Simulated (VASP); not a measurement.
Set up this calculation in VASP 6.6.1, as the native input.

| Quantity | Value |
| --- | --- |
| Task | single point |
| Functional | r2SCAN |
| Potentials or basis | VASP PAW PBE potentials, release 64 (Pt) |
| Cutoff | 520 eV |
| k mesh | 23 × 23 × 7 |
| Occupations | gaussian, width 0.15 eV |
| Spin | no spin polarisation |
| Dipole correction | no |
| Further INCAR settings | ALGO = Normal; EDIFF = 1e-06; NBANDS = 28 |

Pt:

```xyz
4
Lattice="-1.5695 1.5695 -1.5695 -1.5695 -1.5695 1.5695 0.0000 6.2779 6.2779" Properties=species:S:1:pos:R:3 pbc="T T T"
Pt    0.0000    0.0000    0.0000
Pt   -1.5695    1.5695    1.5695
Pt    0.0000    3.1390    3.1390
Pt   -1.5695    4.7085    4.7085
```

This isn't the form of Pt at room conditions, which is fcc.

One way to write it, as run:

POSCAR

```
Pt
1.0
   -1.5694863909      1.5694863909     -1.5694863909
   -1.5694863909     -1.5694863909      1.5694863909
    0.0000000000      6.2779455638      6.2779455638
Pt
4
Direct
    0.0000000000      0.0000000000      0.0000000000
    0.5000000000      0.5000000000      0.2500000000
    0.0000000000      0.0000000000      0.5000000000
    0.5000000000      0.5000000000      0.7500000000
```

INCAR.step1

```
SYSTEM = Pt
PREC     = Accurate       ! precision mode
ENCUT    = 520            ! plane-wave cutoff, eV
ISMEAR   = 0              ! smearing method
SIGMA    = 0.15           ! smearing width, eV
LREAL    = .False.        ! projectors in reciprocal space
LASPH    = .True.         ! aspherical terms in the spheres
NELM     = 60             ! most SCF steps
NBANDS   = 28             ! bands
GGA      = PE             ! functional
ALGO     = Normal         ! electronic algorithm
EDIFF    = 1E-4           ! SCF threshold, eV
LWAVE    = .True.         ! write WAVECAR
LCHARG   = .False.        ! write CHGCAR
KPAR     = 4
```

INCAR.step2

```
SYSTEM = Pt
PREC     = Accurate       ! precision mode
ENCUT    = 520            ! plane-wave cutoff, eV
EDIFF    = 1E-6           ! SCF threshold, eV
ISMEAR   = 0              ! smearing method
SIGMA    = 0.15           ! smearing width, eV
LREAL    = .False.        ! projectors in reciprocal space
LASPH    = .True.         ! aspherical terms in the spheres
NELM     = 60             ! most SCF steps
ALGO     = Normal         ! electronic algorithm
ISIF     = 2              ! what is computed and relaxed
LWAVE    = .False.        ! write WAVECAR
LCHARG   = .True.         ! write CHGCAR
METAGGA  = R2SCAN         ! meta-GGA
LMIXTAU  = .True.       
LVHAR    = .True.       
NBANDS   = 28             ! bands
ISTART   = 1            
KPAR     = 4
```

KPOINTS

```
regular mesh
0
Gamma
  23 23 7
  0 0 0
```

Potentials or basis: VASP PAW PBE potentials, release 64 (Pt).

Command:

```sh
$ cat potpaw_PBE.64/Pt/POTCAR > POTCAR
$ cp INCAR.step1 INCAR
$ mpirun -np 4 vasp_std > vasp.out
$ cp INCAR.step2 INCAR
$ mpirun -np 4 vasp_std > vasp.out
```

Results of the run:

```json
{"Pressure": "0.8 GPa", "Band gap on the k mesh": "zero (bands 20 and 21 overlap by 2.14 eV)"}
```

Caveat: the PAW data sets were made with another functional, which shifts forces and pressure a little; spin-orbit coupling is left out, which moves the levels of the heavy elements.

It took 18 min on 4 MPI ranks on Oxide Virtual Turin-like Processor, on a shared host, peak memory 0.73 GiB a rank.
